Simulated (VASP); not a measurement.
Here is a VASP 6.6.1 calculation.

File INCAR:

```
SYSTEM = Ni
AGGAC = 1.0
AGGAX = 1.0
ALDAC = 0.0
ALDAX = 1.0
ALGO = Normal
EDIFF = 1E-6
ENCUT = 520
GGA = B5
ISIF = 2
ISMEAR = -1
ISPIN = 2
IVDW = 12
LASPH = .True.
LCHARG = .False.
LMAXMIX = 4
LORBIT = 11
LREAL = .False.
LWAVE = .False.
MAGMOM = 1 -1
NBANDS = 21
NELM = 150
PREC = Accurate
SIGMA = 0.1
VDW_A1 = 0.4298
VDW_A2 = 4.2359
VDW_S6 = 1.0
VDW_S8 = 2.6996
```

The input KPOINTS:

```
k-points
0
Gamma
  15 15 8
  0 0 0
```

The input POSCAR:

```
Ni
1.0
    2.4606774862     -0.0000002902      0.0000000000
   -1.2303384918      2.1310093586      0.0000000000
    0.0000000000      0.0000000000      4.0375719433
Ni
2
Direct
    0.3333333333      0.6666666667      0.2500000000
    0.6666666667      0.3333333333      0.7500000000
```

Potentials or basis: VASP PAW PBE potentials, release 64 (Ni).

Launch:

```console
$ cat potpaw_PBE.64/Ni/POTCAR > POTCAR
$ mpirun -np 1 vasp_std > vasp.out
```

Predict the dispersion energy per atom.

-1.081 eV.

Estimate the pressure.

-0.8 GPa.

Estimate the band gap on the k mesh.

zero (filled and empty bands overlap).

Stress tensor (GPa, compression positive):
```
-1.09  0.00  0.00
 0.00 -1.09  0.00
 0.00  0.00 -0.27
```

Caveat: the dispersion term is far too large for a dense solid, which distorts pressure and volume; the moments typed at the start vanished in this run; the PAW data sets were made with another functional, which shifts forces and pressure a little.

The BLYP+D3(BJ) single point behind this (2 atoms in its input) needed 2.2 min (wall time) on one MPI rank of virtual AMD Turin. The host was shared, so the time is rough.
